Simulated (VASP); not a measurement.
# PtS2 (P-3m1) in VASP: notebook

The runs below take PtS2 through single point, with PBEsol.

Program: VASP 6.6.1. These are calculated values, not measurements. Logs are shortened: lines on timing, memory, paths and dates and some standing lists are left out, and cuts for length are marked.

## 1. The cell of the first run

Symmetry: P-3m1, No. 164, trigonal system. The conventional cell has a = 3.543 Å, b = 3.543 Å, c = 5.039 Å, α = 90.00°, β = 90.00°, γ = 120.00°. Within 3.2 Å of Pt (site symmetry -3m) lie 6 S at 2.40 Å. S (site symmetry 3m) has 3 Pt at 2.40 Å and 6 S at 3.25 Å within 3.3 Å.

## 2. Single point, PBEsol, collinear spin

File INCAR:

```
PREC = Accurate
ENCUT = 500
EDIFF = 1E-6
ISMEAR = 0
SIGMA = 0.05
LREAL = F
LASPH = T
NELM = 200
ALGO = Normal
ISIF = 2
LWAVE = F
LCHARG = F
ISPIN = 2
MAGMOM = 2 0 0
LORBIT = 11
NUPDOWN = 2.0
LMAXMIX = 4
GGA = PS
NBANDS = 22
GGA_COMPAT = F
```

File KPOINTS:

```
Automatic mesh
0
Gamma
  6 6 4
```

File POSCAR:

```
PtS2
1.0
    3.5431995400      0.0000000000      0.0000000000
   -1.7715997700      3.0685008100      0.0000000000
    0.0000000000      0.0000000000      5.0388000900
Pt S
1 2
Direct
    0.0000000000      0.0000000000      0.0000000000
    0.3333333333      0.6666666667      0.2500000000
    0.6666666667      0.3333333333      0.7500000000
```

Potentials or basis: VASP PAW PBE potentials, release 64 (Pt, S).

Launch:

```console
> cat potpaw_PBE.64/Pt/POTCAR potpaw_PBE.64/S/POTCAR > POTCAR
> mpirun -np 1 vasp_std > vasp.out
```

OUTCAR:

```text
PREC = Accurate
   ENCUT = 500
   EDIFF = 1E-6
   ISMEAR = 0
   LREAL = F
   LASPH = T
   NELM = 200
   ISIF = 2
   ISPIN = 2
   LORBIT = 11
   NUPDOWN = 2.0
   GGA = PS

 ion  position               nearest neighbor table
   1  0.000  0.000  0.000-   2 2.40   3 2.40   3 2.40   2 2.40   3 2.40   2 2.40
   2  0.333  0.667  0.250-   1 2.40   1 2.40   1 2.40
   3  0.667  0.333  0.750-   1 2.40   1 2.40   1 2.40

  LATTYP: Found a hexagonal cell.
 ALAT       =     3.5431995400
 C/A-ratio  =     1.4221045225

  Lattice vectors:

 A1 = (   3.5431995400,   0.0000000000,   0.0000000000)
 A2 = (  -1.7715997700,   3.0685008100,   0.0000000000)
 A3 = (   0.0000000000,   0.0000000000,   5.0388000900)

Analysis of symmetry for initial positions (statically):
=====================================================================
 Subroutine PRICEL returns:
 Original cell was already a primitive cell.

 Routine SETGRP: Setting up the symmetry group for a
 hexagonal supercell.

 Subroutine GETGRP returns: Found 12 space group operations
 (whereof 12 operations were pure point group operations)
 out of a pool of 24 trial point group operations.

The static configuration has the point symmetry D_3d.

Analysis of symmetry for dynamics (positions and initial velocities):
=====================================================================
 Subroutine PRICEL returns:
 Original cell was already a primitive cell.

 Routine SETGRP: Setting up the symmetry group for a
 hexagonal supercell.

 Subroutine GETGRP returns: Found 12 space group operations
 (whereof 12 operations were pure point group operations)
 out of a pool of 24 trial point group operations.

The dynamic configuration has the point symmetry D_3d.

Analysis of structural, dynamic, and magnetic symmetry:
=====================================================================
 Subroutine PRICEL returns:
 Original cell was already a primitive cell.

 Routine SETGRP: Setting up the symmetry group for a
 hexagonal supercell.

 Subroutine GETGRP returns: Found 12 space group operations
 (whereof 12 operations were pure point group operations)
 out of a pool of 24 trial point group operations.

The overall configuration has the point symmetry D_3d.

 Subroutine INISYM returns: Found 12 space group operations
 (whereof 12 operations are pure point group operations),
 and found     1 'primitive' translations

----------------------------------------------------------------------------------------

                                     Primitive cell

  volume of cell :      54.7834

  direct lattice vectors                    reciprocal lattice vectors
     3.543199540  0.000000000  0.000000000     0.282230789  0.162946022  0.000000000
    -1.771599770  3.068500810  0.000000000     0.000000000  0.325892044  0.000000000
     0.000000000  0.000000000  5.038800090     0.000000000  0.000000000  0.198459947

  length of vectors
     3.543199540  3.543199538  5.038800090     0.325892043  0.325892044  0.198459947

  position of ions in fractional coordinates (direct lattice)
     0.000000000  0.000000000  0.000000000
     0.333333333  0.666666667  0.250000000
     0.666666667  0.333333333  0.750000000

  ion indices of the primitive-cell ions
   primitive index   ion index
                 1           1
                 2           2
                 3           3

----------------------------------------------------------------------------------------

 KPOINTS: Automatic mesh

Automatic generation of k-mesh.
 Grid dimensions read from file:
 generate k-points for:    6    6    4

 Generating k-lattice:

  Cartesian coordinates                     Fractional coordinates (reciprocal lattice)
     0.047038465  0.027157670  0.000000000     0.166666667 -0.000000000  0.000000000
     0.000000000  0.054315341  0.000000000     0.000000000  0.166666667  0.000000000
     0.000000000  0.000000000  0.049614987     0.000000000  0.000000000  0.250000000

  Length of vectors
     0.054315341  0.054315341  0.049614987

  Shift w.r.t. Gamma in fractional coordinates (k-lattice)
     0.000000000  0.000000000  0.000000000

 Subroutine IBZKPT returns following result:
 ===========================================

 Found     24 irreducible k-points:

 Following reciprocal coordinates:
            Coordinates               Weight
  0.000000  0.000000  0.000000      1.000000
  0.166667  0.000000  0.000000      6.000000
  0.333333  0.000000  0.000000      6.000000
  0.500000  0.000000  0.000000      3.000000
  0.166667  0.166667  0.000000      6.000000
  0.333333  0.166667  0.000000     12.000000
[... 16 lines left out ...]
  0.333333  0.166667  0.500000     12.000000
  0.333333  0.333333  0.500000      2.000000
   k-points           NKPTS =     24   k-points in BZ     NKDIM =     24   number of bands    NBANDS=     22
   number of dos      NEDOS =    301   number of ions     NIONS =      3
   total plane-waves  NPLWV =  31360
   dimension x,y,z NGX =    28 NGY =   28 NGZ =   40
   dimension x,y,z NGXF=    56 NGYF=   56 NGZF=   80
   ions per type =               1   2
   NGX,Y,Z   is equivalent  to a cutoff of  13.14, 13.14, 13.20 a.u.
   NGXF,Y,Z  is equivalent  to a cutoff of  26.28, 26.28, 26.39 a.u.
 SYSTEM =  unknown system
   PREC   = accura    normal or accurate (medium, high low for compatibility)
   ISTART =      0    job   : 0-new  1-cont  2-samecut
   ICHARG =      2    charge: 1-file 2-atom 10-const
   ISPIN  =      2    spin polarized calculation?
   LNONCOLLINEAR =      F non collinear calculations
   LSORBIT =      F    spin-orbit coupling
   LASPH  =      T    aspherical Exc in radial PAW
   ENCUT  =  500.0 eV  36.75 Ry    6.06 a.u.   6.46  6.46  9.19*2*pi/ulx,y,z
   NELM   =    200;   NELMIN=  2; NELMDL= -5     # of ELM steps
   EDIFF  = 0.1E-05   stopping-criterion for ELM
   LREAL  =      F    real-space projection
   EDIFFG = 0.1E-04   stopping-criterion for IOM
   NSW    =      0    number of steps for IOM
   IBRION =     -1    ionic relax: 0-MD 1-quasi-New 2-CG
   NFREE  =      0    steps in history (QN), initial steepest desc. (CG)
   ISIF   =      2    stress and relaxation
   ISYM   =      2    0-nonsym 1-usesym 2-fastsym
   POTIM  = 0.5000    time-step for ionic-motion
   TEBEG  =    0.0;   TEEND  =   0.0 temperature during run
   PSTRESS=    0.0 pullay stress
   NELECT =      22.0000    total number of electrons
   NUPDOWN=       2.0000    fix difference up-down
   EMIN   =  10.00;   EMAX   =-10.00  energy-range for DOS
   EFERMI =   0.00;   METHOD = LEGACY
   ISMEAR =     0;   SIGMA  =   0.05  broadening in eV -4-tet -1-fermi 0-gaus
   EFERMI_NEDOS =   21; number of points for ismear=-14 and -15
   IALGO  =     38    algorithm
   IMIX   =      4    mixing-type and parameters
     AMIX     =   0.40;   BMIX     =  1.00
     AMIX_MAG =   1.60;   BMIX_MAG =  1.00
  volume/ion in A,a.u.               =      18.26       123.23
  Fermi-wavevector in a.u.,A,eV,Ry     =   1.207812  2.282434 19.848318  1.458810
  Thomas-Fermi vector in A             =   2.343439
   LORBIT       =     11    0 simple, 1 ext, 2 COOP (PROOUT), +10 PAW based schemes
   GGA     = PS    functional components
   LHFCALC =     F    Hartree Fock is set to
   AEXX    =    0.0000 exact exchange contribution
   IVDW    =     0    specifies the selected vdW correction
   LEPSILON=     F    determine dielectric tensor
   LRPA    =     F    only Hartree local field effects (RPA)
 spin polarized calculation
 Gauss-broadening in eV      SIGMA  =   0.05
  energy-cutoff  :      500.00
  volume of cell :       54.78
 maximum number of plane-waves:      1411
 NGX is ok and might be reduce to    28

 number of electron      22.0000000 magnetization       2.0000000

 Free energy of the ion-electron system (eV)
  ---------------------------------------------------
  ext. energy  EPLUGINS =         0.00000000
  ---------------------------------------------------
  free energy    TOTEN  =       -15.13206543 eV

  energy without entropy =      -15.12674579  energy(sigma->0) =      -15.12940561

 E-fermi :   5.4579     XC(G=0): -10.9113

 val. band max:        7.9445938361   @ k =   0.0000   0.3333   0.2500
 cond. band min:       5.4951190250   @ k =   0.5000   0.0000   0.5000
 fundamental gap:     -2.4494748112
 Fermi energy:         7.9531911766

 spin component 1

 k-point     1 :       0.0000    0.0000    0.0000
  band No.  band energies     occupation
      1      -8.8388      1.00000
      2      -6.0367      1.00000
      3      -0.6192      1.00000
      4       0.1000      1.00000
      5       0.1000      1.00000
      6       2.8593      1.00000
[... 14 lines left out ...]
     21      19.7044      0.00000
     22      19.7104      0.00000
[... 551 lines left out ...]
 k-point    24 :       0.3333    0.3333    0.5000
  band No.  band energies     occupation
      1      -6.7124      1.00000
      2      -6.7124      1.00000
      3       0.1765      1.00000
      4       0.1765      1.00000
      5       0.4204      1.00000
      6       2.1338      1.00000
[... 14 lines left out ...]
     21      18.0986      0.00000
     22      20.1979      0.00000
 Fermi energy:         5.4578933194

 spin component 2

 k-point     1 :       0.0000    0.0000    0.0000
  band No.  band energies     occupation
      1      -8.2951      1.00000
      2      -5.3875      1.00000
      3      -0.1454      1.00000
      4       0.5854      1.00000
      5       0.5854      1.00000
      6       3.2572      1.00000
[... 14 lines left out ...]
     21      20.1779      0.00000
     22      20.1789      0.00000
[... 552 lines left out ...]
  band No.  band energies     occupation
      1      -6.0829      1.00000
      2      -6.0829      1.00000
      3       0.6267      1.00000
      4       0.6267      1.00000
      5       0.8262      1.00000
      6       2.7031      1.00000
[... 14 lines left out ...]
     21      18.4994      0.00000
     22      20.6728      0.00000

------------------------ aborting loop because EDIFF is reached ----------------------------------------

  FORCE on cell =-STRESS in cart. coord.  units (eV):
  Direction    XX          YY          ZZ          XY          YZ          ZX
  --------------------------------------------------------------------------------------
  -------------------------------------------------------------------------------------
  Total        1.1168564      1.1168564      0.7922035      0.0000000      0.0000000      0.0000000
  in kB       32.6632162     32.6632161     23.1685229      0.0000000      0.0000000      0.0000000
  external PRESSURE =      29.4983184 kB  Pullay stress =       0.0000000 kB

 VOLUME and BASIS-vectors are now :
 -----------------------------------------------------------------------------
  energy-cutoff  :      500.00
  volume of cell :       54.78
      direct lattice vectors                 reciprocal lattice vectors
     3.543199540  0.000000000  0.000000000     0.282230789  0.162946022  0.000000000
    -1.771599770  3.068500810  0.000000000     0.000000000  0.325892044  0.000000000
     0.000000000  0.000000000  5.038800090     0.000000000  0.000000000  0.198459947

 POSITION                                       TOTAL-FORCE (eV/Angst)
 -----------------------------------------------------------------------------------
      0.00000      0.00000      0.00000         0.000000      0.000000      0.000000
     -0.00000      2.04567      1.25970         0.000000      0.000000      0.692971
      1.77160      1.02283      3.77910         0.000000      0.000000     -0.692971
 -----------------------------------------------------------------------------------
    total drift:                               -0.000000     -0.000000     -0.000000

  FREE ENERGIE OF THE ION-ELECTRON SYSTEM (eV)
  ---------------------------------------------------
  free  energy   TOTEN  =       -15.1320654335 eV

  energy  without entropy=      -15.1267457880  energy(sigma->0) =      -15.12940561

 total charge

# of ion       s       p       d       tot
------------------------------------------
    1        0.684   0.695   8.046   9.425
    2        1.370   2.202   0.000   3.572
    3        1.370   2.202   0.000   3.572
--------------------------------------------------
tot          3.423   5.099   8.046  16.569

 magnetization (x)

# of ion       s       p       d       tot
------------------------------------------
    1        0.000   0.059   0.608   0.667
    2        0.033   0.387   0.000   0.420
    3        0.033   0.387   0.000   0.420
--------------------------------------------------
tot          0.066   0.832   0.608   1.506
```

It took 52 s on 1 thread of Intel Xeon 8481C, shared host; peak memory 0.22 GiB.

Results:

```
Free energy                                           : -15.1321 eV
Pressure                                              : 2.9 GPa
Largest force                                         : 0.693 eV/Å
Net moment                                            : 2.00 μB per cell
Site moments                                          : Pt +0.67; S +0.42 μB
Valence electrons inside the program's atomic spheres : Pt 9.43; S 3.57
```

Forces on the atoms (eV/Å):
```
Pt   0.000  0.000  0.000
S    0.000  0.000  0.693
S    0.000  0.000 -0.693
```

Stress tensor (GPa, compression positive):
```
3.27 0.00 0.00
0.00 3.27 0.00
0.00 0.00 2.32
```

Caveat: the PAW data sets were made with another functional, which shifts forces and pressure a little; spin-orbit coupling is left out, which moves the levels of the heavy elements; the total moment is fixed, so each spin has its own Fermi level and the state may be an excited one.

[end of part 1 of 2]
